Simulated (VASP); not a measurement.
# P (Im-3m) in VASP: notebook

The runs below take P through single point, with LDA.

All numbers are computed with VASP 6.6.1; they aren't measurements. Logs are shortened: lines on timing, memory, paths and dates and some standing lists are left out, and cuts for length are marked.

**1. The cell of the first run**

It takes space group Im-3m (No. 229, cubic). Conventional cell: a = 3.005 Å, b = 3.005 Å, c = 3.005 Å, α = 90.00°, β = 90.00°, γ = 90.00°. Within 3.4 Å of P (site symmetry m-3m) lie 14 P at 2.60 to 3.01 Å.

This isn't the form of P at room conditions, which is orthorhombic.

**2. Single point, LDA**

Input file INCAR:

```
SYSTEM = P
ALGO = Normal
EDIFF = 1E-6
ENCUT = 500
GGA_COMPAT = .False.
ISIF = 2
ISMEAR = 0
LASPH = .True.
LCHARG = .False.
LREAL = .False.
LWAVE = .False.
NBANDS = 8
NELM = 120
PREC = Accurate
SIGMA = 0.1
```

Input file KPOINTS:

```
k-points
0
Gamma
  24 24 24
  0 0 0
```

Input file POSCAR:

```
P
1.0
   -1.5026591615      1.5026591615      1.5026591615
    1.5026591615     -1.5026591615      1.5026591615
    1.5026591615      1.5026591615     -1.5026591615
P
1
Direct
    0.0000000000      0.0000000000      0.0000000000
```

Potentials or basis: VASP PAW LDA potentials, release 64 (P).

Launch:

```console
cat potpaw_LDA.64/P/POTCAR > POTCAR
mpirun -np 1 vasp_std > vasp.out
```

OUTCAR:

```text
SYSTEM = P
   EDIFF = 1E-6
   ENCUT = 500
   ISIF = 2
   ISMEAR = 0
   LASPH = .True.
   LREAL = .False.
   NELM = 120
   PREC = Accurate

 ion  position               nearest neighbor table
   1  0.000  0.000  0.000-

  LATTYP: Found a body centered cubic cell.
 ALAT       =     3.0053183230

  Lattice vectors:

 A1 = (  -1.5026591615,   1.5026591615,   1.5026591615)
 A2 = (   1.5026591615,  -1.5026591615,   1.5026591615)
 A3 = (   1.5026591615,   1.5026591615,  -1.5026591615)

Analysis of symmetry for initial positions (statically):
=====================================================================
 Subroutine PRICEL returns:
 Original cell was already a primitive cell.

 Routine SETGRP: Setting up the symmetry group for a
 body centered cubic supercell.

 Subroutine GETGRP returns: Found 48 space group operations
 (whereof 48 operations were pure point group operations)
 out of a pool of 48 trial point group operations.

The static configuration has the point symmetry O_h .

Analysis of symmetry for dynamics (positions and initial velocities):
=====================================================================
 Subroutine PRICEL returns:
 Original cell was already a primitive cell.

 Routine SETGRP: Setting up the symmetry group for a
 body centered cubic supercell.

 Subroutine GETGRP returns: Found 48 space group operations
 (whereof 48 operations were pure point group operations)
 out of a pool of 48 trial point group operations.

The dynamic configuration has the point symmetry O_h .

 Subroutine INISYM returns: Found 48 space group operations
 (whereof 48 operations are pure point group operations),
 and found     1 'primitive' translations

----------------------------------------------------------------------------------------

                                     Primitive cell

  volume of cell :      13.5719

  direct lattice vectors                    reciprocal lattice vectors
    -1.502659162  1.502659162  1.502659162     0.000000000  0.332743454  0.332743454
     1.502659162 -1.502659162  1.502659162     0.332743454  0.000000000  0.332743454
     1.502659162  1.502659162 -1.502659162     0.332743454  0.332743454  0.000000000

  length of vectors
     2.602682014  2.602682014  2.602682014     0.470570306  0.470570306  0.470570306

  position of ions in fractional coordinates (direct lattice)
     0.000000000  0.000000000  0.000000000

  ion indices of the primitive-cell ions
   primitive index   ion index
                 1           1

----------------------------------------------------------------------------------------

 KPOINTS: k-points

Automatic generation of k-mesh.
 Grid dimensions read from file:
 generate k-points for:   24   24   24

 Generating k-lattice:

  Cartesian coordinates                     Fractional coordinates (reciprocal lattice)
     0.000000000  0.013864311  0.013864311     0.041666667  0.000000000  0.000000000
     0.013864311  0.000000000  0.013864311     0.000000000  0.041666667  0.000000000
     0.013864311  0.013864311  0.000000000     0.000000000  0.000000000  0.041666667

  Length of vectors
     0.019607096  0.019607096  0.019607096

  Shift w.r.t. Gamma in fractional coordinates (k-lattice)
     0.000000000  0.000000000  0.000000000

 Subroutine IBZKPT returns following result:
 ===========================================

 Found    413 irreducible k-points:

 Following reciprocal coordinates:
            Coordinates               Weight
  0.000000  0.000000  0.000000      1.000000
  0.041667  0.000000  0.000000     12.000000
  0.083333  0.000000  0.000000     12.000000
  0.125000  0.000000  0.000000     12.000000
  0.166667  0.000000  0.000000     12.000000
  0.208333  0.000000  0.000000     12.000000
[... 16 lines left out ...]
  0.416667  0.041667  0.000000     48.000000
  0.458333  0.041667 -0.000000     48.000000
 [... further k-points ...]
   k-points           NKPTS =    413   k-points in BZ     NKDIM =    413   number of bands    NBANDS=      8
   number of dos      NEDOS =    301   number of ions     NIONS =      1
   total plane-waves  NPLWV =   8000
   dimension x,y,z NGX =    20 NGY =   20 NGZ =   20
   dimension x,y,z NGXF=    40 NGYF=   40 NGZF=   40
   ions per type =               1
   NGX,Y,Z   is equivalent  to a cutoff of  12.77, 12.77, 12.77 a.u.
   NGXF,Y,Z  is equivalent  to a cutoff of  25.55, 25.55, 25.55 a.u.
 SYSTEM =  P
   PREC   = accura    normal or accurate (medium, high low for compatibility)
   ISTART =      0    job   : 0-new  1-cont  2-samecut
   ICHARG =      2    charge: 1-file 2-atom 10-const
   ISPIN  =      1    spin polarized calculation?
   LNONCOLLINEAR =      F non collinear calculations
   LSORBIT =      F    spin-orbit coupling
   LASPH  =      T    aspherical Exc in radial PAW
   ENCUT  =  500.0 eV  36.75 Ry    6.06 a.u.   4.75  4.75  4.75*2*pi/ulx,y,z
   NELM   =    120;   NELMIN=  2; NELMDL= -5     # of ELM steps
[... 116 lines left out ...]
      5      20.3314      0.00000
      6      21.4769      0.00000
      7      26.3702      0.00000
      8      26.6717      0.00000

 k-point     7 :       0.2500    0.0000    0.0000
  band No.  band energies     occupation
      1      -4.3133      2.00000
      2      10.5321      1.80392
      3      14.8562      0.00000
      4      17.1075      0.00000
      5      19.7440      0.00000
      6      20.8594      0.00000
      7      26.9601      0.00000
      8      26.9799      0.00000

 k-point     8 :       0.2917    0.0000    0.0000
  band No.  band energies     occupation
      1      -3.6228      2.00000
      2       8.8846      2.00000
      3      14.3666      0.00000
      4      16.8425      0.00000
      5      19.2258      0.00000
      6      20.3192      0.00000
      7      27.3889      0.00000
      8      27.6579      0.00000

 k-point     9 :       0.3333    0.0000    0.0000
  band No.  band energies     occupation
      1      -2.8332      2.00000
      2       7.2893      2.00000
      3      13.9610      0.00000
      4      16.6029      0.00000
      5      18.7901      0.00000
      6      19.8696      0.00000
      7      27.9459      0.00000
      8      28.3795      0.00000

 k-point    10 :       0.3750    0.0000    0.0000
  band No.  band energies     occupation
      1      -1.9513      2.00000
      2       5.7687      2.00000
      3      13.6431      0.00000
      4      16.4031      0.00000
      5      18.4450      0.00000
      6      19.5163      0.00000
      7      28.6133      0.00000
      8      29.1126      0.00000
[... 78 lines left out ...]
 k-point    18 :       0.2083    0.0417    0.0000
  band No.  band energies     occupation
      1      -4.5801      2.00000
      2      11.3827      0.00000
      3      14.8935      0.00000
      4      16.9045      0.00000
      5      20.3477      0.00000
      6      21.4010      0.00000
      7      25.9575      0.00000
      8      27.5116      0.00000

 k-point    19 :       0.2500    0.0417    0.0000
  band No.  band energies     occupation
      1      -3.9408      2.00000
      2       9.7287      2.00000
      3      14.3466      0.00000
      4      16.5864      0.00000
      5      19.8466      0.00000
      6      20.8640      0.00000
      7      26.4172      0.00000
      8      28.0749      0.00000

 k-point    20 :       0.2917    0.0417    0.0000
  band No.  band energies     occupation
      1      -3.2004      2.00000
      2       8.1096      2.00000
      3      13.8867      0.00000
      4      16.2894      0.00000
      5      19.4119      0.00000
      6      20.4047      0.00000
      7      26.9683      0.00000
      8      28.7141      0.00000

 k-point    21 :       0.3333    0.0417    0.0000
  band No.  band energies     occupation
      1      -2.3638      2.00000
      2       6.5521      2.00000
      3      13.5165      0.00000
      4      16.0321      0.00000
      5      19.0541      0.00000
      6      20.0321      0.00000
      7      27.6147      0.00000
      8      29.3886      0.00000

 k-point    22 :       0.3750    0.0417    0.0000
  band No.  band energies     occupation
      1      -1.4411      2.00000
      2       5.0798      2.00000
      3      13.2377      0.00000
      4      15.8283      0.00000
      5      18.7804      0.00000
      6      19.7502      0.00000
      7      28.3460      0.00000
      8      30.0247      0.00000

 k-point    23 :       0.4167    0.0417    0.0000
  band No.  band energies     occupation
      1      -0.4629      2.00000
      2       3.7314      2.00000
      3      13.0514      0.00000
      4      15.6876      0.00000
      5      18.5956      0.00000
      6      19.5611      0.00000
      7      29.1316      0.00000
      8      30.4650      0.00000

 k-point    24 :       0.4583    0.0417   -0.0000
  band No.  band energies     occupation
      1       0.4179      2.00000
      2       2.6644      2.00000
      3      12.9581      0.00000
      4      15.6159      0.00000
      5      18.5025      0.00000
      6      19.4663      0.00000
      7      29.8927      0.00000
      8      30.4406      0.00000

 [... further k-points ...]

------------------------ aborting loop because EDIFF is reached ----------------------------------------

  FORCE on cell =-STRESS in cart. coord.  units (eV):
  Direction    XX          YY          ZZ          XY          YZ          ZX
  --------------------------------------------------------------------------------------
  -------------------------------------------------------------------------------------
  Total       -0.0100315     -0.0100315     -0.0100315      0.0000000      0.0000000      0.0000000
  in kB       -1.1842297     -1.1842297     -1.1842297      0.0000000      0.0000000      0.0000000
  external PRESSURE =      -1.1842297 kB  Pullay stress =       0.0000000 kB

 VOLUME and BASIS-vectors are now :
 -----------------------------------------------------------------------------
  energy-cutoff  :      500.00
  volume of cell :       13.57
      direct lattice vectors                 reciprocal lattice vectors
    -1.502659162  1.502659162  1.502659162     0.000000000  0.332743454  0.332743454
     1.502659162 -1.502659162  1.502659162     0.332743454  0.000000000  0.332743454
     1.502659162  1.502659162 -1.502659162     0.332743454  0.332743454  0.000000000

 POSITION                                       TOTAL-FORCE (eV/Angst)
 -----------------------------------------------------------------------------------
      0.00000      0.00000      0.00000         0.000000      0.000000     -0.000000
 -----------------------------------------------------------------------------------
    total drift:                                0.000000      0.000000     -0.000000

  FREE ENERGIE OF THE ION-ELECTRON SYSTEM (eV)
  ---------------------------------------------------
  free  energy   TOTEN  =        -5.4781638459 eV

  energy  without entropy=       -5.4755233514  energy(sigma->0) =       -5.47684360
```

Run time: 21 s. Hardware: 1 thread of Intel Xeon (Emerald Rapids), shared host; peak memory 0.14 GiB.

Results:

| Property | Result |
| --- | --- |
| Free energy | -5.4782 eV |
| Pressure | -0.1 GPa |
| Band gap on the k mesh | zero (an odd number of electrons rules out a gap without spin polarisation) |

Caveat: an odd number of electrons without spin polarisation forces a metal; a magnetic or distorted state may lie lower.

**3. Single point, LDA**

This run uses another cell than the first one, of 7.69 Å³/atom.

Input file INCAR:

```
ALGO     = Normal         # electronic algorithm
EDIFF    = 1E-6           # SCF threshold, eV
ENCUT    = 500            # plane-wave cutoff, eV
GGA_COMPAT= False        
ISIF     = 2              # what is computed and relaxed
ISMEAR   = 0              # smearing method
LASPH    = True           # aspherical terms in the spheres
LCHARG   = False          # write CHGCAR
LREAL    = False          # projectors in reciprocal space
LWAVE    = False          # write WAVECAR
NBANDS   = 8              # bands
NELM     = 120            # most SCF steps
PREC     = Accurate       # precision mode
SIGMA    = 0.1            # smearing width, eV
```

Input file KPOINTS:

```
k-points
0
Gamma
  8 8 8
```

Input file POSCAR:

```
P
1.0
   -1.2436022920      1.2436022920      1.2436022920
    1.2436022920     -1.2436022920      1.2436022920
    1.2436022920      1.2436022920     -1.2436022920
P
1
Direct
    0.0000000000      0.0000000000      0.0000000000
```

Potentials or basis: VASP PAW LDA potentials, release 64 (P).

Launch:

```console
cat potpaw_LDA.64/P/POTCAR > POTCAR
mpirun -np 1 vasp_std > vasp.out
```

Run time: 1.4 s. Hardware: 1 thread of Intel Xeon 8481C, shared host; peak memory 0.1 GiB.

It converged, with:

* Free energy: -3.2228 eV
* Pressure: 197.8 GPa
* Band gap on the k mesh: zero (an odd number of electrons rules out a gap without spin polarisation)

Levels at points of the mesh, in eV from the Fermi level:
| k point | band 1 | band 2 | band 3 | band 4 | band 5 | band 6 |
| --- | --- | --- | --- | --- | --- | --- |
| (0.00, 0.00, 0.00) | -24.69 | 13.75 | 13.75 | 13.75 | 15.43 | 15.43 |
| (0.50, 0.00, 0.00) | -13.98 | -12.93 | 5.42 | 6.17 | 9.10 | 11.81 |
| (0.50, 0.50, 0.50) | -4.33 | -4.33 | -4.33 | -1.79 | -1.79 | 2.65 |

Caveat: the k points lie up to 0.45 Å⁻¹ apart, too coarse for converged energies and pressures of a metal; an odd number of electrons without spin polarisation forces a metal; a magnetic or distorted state may lie lower.

**4. Single point, LDA**

This run uses another cell than the first one, of 8.69 Å³/atom.

Input file INCAR:

```
PREC = Accurate
ENCUT = 500
EDIFF = 1E-6
ISMEAR = 0
SIGMA = 0.1
LREAL = F
LASPH = T
NELM = 120
ALGO = Normal
ISIF = 2
LWAVE = F
LCHARG = T
GGA = CA
LELF = T
LVHAR = T
NBANDS = 8
GGA_COMPAT = F
```

Input file KPOINTS:

```
Automatic mesh
0
Gamma
  24 24 24
```

Input file POSCAR:

```
P
1.0
   -1.2951719065      1.2951719065      1.2951719065
    1.2951719065     -1.2951719065      1.2951719065
    1.2951719065      1.2951719065     -1.2951719065
P
1
Direct
    0.0000000000      0.0000000000      0.0000000000
```

Launch:

```console
cat potpaw_LDA.64/P/POTCAR > POTCAR
mpirun -np 1 vasp_std > vasp.out
```

Wall time 9.8 s (1 thread of Intel Xeon 8481C, shared host); peak memory 0.12 GiB.

The run converged. Its results:

```yaml
Free_energy: -4.2408 eV
Pressure: 118.6 GPa
Band_gap_on_the_k_mesh: zero (an odd number of electrons rules out a gap without spin polarisation)
```

Levels at points of the mesh, in eV from the Fermi level:
| k point | band 1 | band 2 | band 3 | band 4 | band 5 | band 6 | band 7 | band 8 |
| --- | --- | --- | --- | --- | --- | --- | --- | --- |
| (0.00, 0.00, 0.00) | -22.77 | 13.28 | 13.28 | 13.28 | 13.35 | 13.35 | 13.35 | 18.77 |
| (0.50, 0.00, 0.00) | -12.58 | -12.15 | 4.62 | 6.49 | 8.25 | 10.86 | 24.36 | 25.82 |
| (0.50, 0.50, 0.50) | -3.99 | -3.99 | -3.99 | -0.76 | -0.76 | 0.81 | 30.74 | 30.74 |

Caveat: the cell stands under pressure; an odd number of electrons without spin polarisation forces a metal; a magnetic or distorted state may lie lower.

**5. Single point, LDA**

This run uses another cell than the first one, of 10.46 Å³/atom.

Input file INCAR:

```
ALGO = Normal
EDIFF = 1E-6
ENCUT = 500
GGA_COMPAT = False
ISIF = 2
ISMEAR = 0
LASPH = True
LCHARG = False
LREAL = False
LWAVE = False
NBANDS = 8
NELM = 120
PREC = Accurate
SIGMA = 0.1
```

Input file KPOINTS:

```
k-points
0
Gamma
  24 24 24
```

Input file POSCAR:

```
P
1.0
   -1.3775886216      1.3775886216      1.3775886216
    1.3775886216     -1.3775886216      1.3775886216
    1.3775886216      1.3775886216     -1.3775886216
P
1
Direct
    0.0000000000      0.0000000000      0.0000000000
```

Launch:

```console
cat potpaw_LDA.64/P/POTCAR > POTCAR
mpirun -np 1 vasp_std > vasp.out
```

It took 11 s on 1 thread of Intel Xeon 8481C, shared host; peak memory 0.13 GiB.

It converged, with:

```
Free energy            : -5.1058 eV
Pressure               : 47.4 GPa
Band gap on the k mesh : zero (an odd number of electrons rules out a gap without spin polarisation)
```

Levels at points of the mesh, in eV from the Fermi level:
```csv
k point,band 1,band 2,band 3,band 4,band 5,band 6
"(0.00, 0.00, 0.00)",-20.18,10.47,10.47,10.47,12.74,12.74
"(0.50, 0.00, 0.00)",-11.22,-10.70,3.56,6.83,6.97,9.59
"(0.50, 0.50, 0.50)",-3.52,-3.52,-3.52,-1.54,0.54,0.54
```

Caveat: the cell stands under pressure; an odd number of electrons without spin polarisation forces a metal; a magnetic or distorted state may lie lower.

**6. Single point, LDA**

This run uses another cell than the first one, of 7.66 Å³/atom.

Input file INCAR:

```
PREC = Accurate
ENCUT = 500
EDIFF = 1E-6
ISMEAR = 0
SIGMA = 0.1
LREAL = False
LASPH = True
NELM = 120
ALGO = Normal
ISIF = 2
LWAVE = False
LCHARG = False
NBANDS = 8
GGA_COMPAT = False
```

Input file KPOINTS:

```
Automatic mesh
0
Gamma
  24 24 24
```

Input file POSCAR:

```
P
1.0
   -1.2416913951      1.2416913951      1.2416913951
    1.2416913951     -1.2416913951      1.2416913951
    1.2416913951      1.2416913951     -1.2416913951
P
1
Direct
    0.0000000000      0.0000000000      0.0000000000
```

Potentials or basis: VASP PAW LDA potentials, release 64 (P).

Launch:

```console
cat potpaw_LDA.64/P/POTCAR > POTCAR
mpirun -np 1 vasp_std > vasp.out
```

It took 6.8 s on 1 thread of Intel Xeon 8481C, shared host; peak memory 0.12 GiB.

It converged, with:

* Free energy: -3.2420 eV
* Pressure: 197.5 GPa
* Band gap on the k mesh: zero (an odd number of electrons rules out a gap without spin polarisation)

Levels at points of the mesh, in eV from the Fermi level:
```csv
k point,band 1,band 2,band 3,band 4,band 5,band 6,band 7,band 8
"(0.00, 0.00, 0.00)",-24.69,13.84,13.84,13.84,15.59,15.59,15.59,19.71
"(0.50, 0.00, 0.00)",-13.96,-12.89,5.53,6.24,9.21,11.93,26.03,28.16
"(0.50, 0.50, 0.50)",-4.27,-4.27,-4.27,-1.75,-1.75,2.80,33.18,33.18
```

Caveat: the cell stands under pressure; an odd number of electrons without spin polarisation forces a metal; a magnetic or distorted state may lie lower.

**7. Summary**

| cell | k mesh | gap on the mesh (eV) | pressure (GPa) |
| --- | --- | --- | --- |
| a = 2.603 Å, angles 109.5°, 1 atom | 24 × 24 × 24 | none | -0.1 |
| a = 2.154 Å, angles 109.5°, 1 atom | 8 × 8 × 8 | none | 197.8 |
| a = 2.243 Å, angles 109.5°, 1 atom | 24 × 24 × 24 | none | 118.6 |
| a = 2.386 Å, angles 109.5°, 1 atom | 24 × 24 × 24 | none | 47.4 |
| a = 2.151 Å, angles 109.5°, 1 atom | 24 × 24 × 24 | none | 197.5 |

Alike in all rows: task single point; level LDA; potentials or basis VASP PAW LDA potentials, release 64 (P); no spin polarisation; cutoff (eV) 500; smearing gaussian 0.1 eV.

Caveats: some runs use coarse meshes; an odd number of electrons without spin polarisation forces a metal; a magnetic or distorted state may lie lower; the cell stands under pressure (at least some runs).

Absolute energies hang on the potentials; compare differences alone.
